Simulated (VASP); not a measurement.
The system is MgO2.

```xyz
6
Lattice="-2.1901 2.1901 2.6896 2.1901 -2.1901 2.6896 2.1901 2.1901 -2.6896" Properties=species:S:1:pos:R:3 pbc="T T T"
Mg    0.0000    0.0000    1.3448
Mg    0.0000    0.0000    4.0343
O     2.7148    0.5247    0.0000
O     1.6654    0.5247    2.6896
O    -0.5247    1.6654    2.6896
O     0.5247    1.6654    0.0000
```

Base run:

* Program: VASP 6.6.1
* Functional: PBE
* Potentials or basis: VASP PAW PBE potentials, release 64 (Mg, O)
* Cutoff: 600 eV
* k mesh: 8 × 8 × 8
* Occupations: gaussian, width 0.01 eV
* Spin: no spin polarisation

Its results: band gap on the k mesh 2.86 eV (least direct gap 3.74 eV); pressure 5.4 GPa; largest force 0.318 eV/Å.

**Question.** The run is repeated on the same cell with these changes: functional from PBE to r2SCAN; cutoff from 600 eV to 660 eV. What comes out?

**Answer.** Band gap on the k mesh 3.53 eV (least direct gap 4.42 eV); pressure -0.8 GPa; largest force 0.256 eV/Å.

Caveats: the cell stands under pressure (at least some runs); the PAW data sets were made with another functional, which shifts forces and pressure a little (at least some runs).

A k mesh can miss the band edges.

Wall times with 6 atoms in the input: PBE single point, 80 s; r2SCAN single point, 8.4 min. They ran on one MPI rank of Intel Xeon 8481C. Launch command: `mpirun -np 1 vasp_std > vasp.out`. Each time covers all that its run computed. The hosts were shared with other jobs, which can slow a run.
